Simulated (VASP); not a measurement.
Here is a VASP 6.6.1 calculation.

The input POSCAR:

```
Li
1.0
   -1.7161670000      1.7161670000      1.7161670000
    1.7161670000     -1.7161670000      1.7161670000
    1.7161670000      1.7161670000     -1.7161670000
Li
1
Direct
    0.0000000000      0.0000000000      0.0000000000
```

INCAR.step1

```
PREC = Accurate
ENCUT = 520
EDIFF = 1E-5
ISMEAR = -1
SIGMA = 0.05
LREAL = F
LASPH = T
NELM = 80
ALGO = Normal
ISIF = 2
LWAVE = T
LCHARG = F
NBANDS = 8
GGA = PE
```

INCAR.step2

```
PREC = Accurate
ENCUT = 520
EDIFF = 1E-7
ISMEAR = -1
SIGMA = 0.05
LREAL = F
LASPH = T
NELM = 80
ALGO = Normal
ISIF = 2
LWAVE = F
LCHARG = F
GGA = PE
LHFCALC = T
HFSCREEN = 0.2079
PRECFOCK = Normal
NBANDS = 8
ISTART = 1
```

File KPOINTS:

```
Automatic mesh
0
Gamma
  12 12 12
```

Potentials or basis: VASP PAW PBE potentials, release 64 (Li_sv).

The run is started by

```sh
$ cat potpaw_PBE.64/Li_sv/POTCAR > POTCAR
$ cp INCAR.step1 INCAR
$ mpirun -np 1 vasp_std > vasp.out
$ cp INCAR.step2 INCAR
$ mpirun -np 1 vasp_std > vasp.out
```

Q: What does it give for the band gap on the k mesh?

A: Zero (an odd number of electrons rules out a gap without spin polarisation).

Cost: the HSE06 single point behind this took 60 min of wall time on one MPI rank of AMD EPYC 9755. The host was shared with other jobs, which can slow a run.
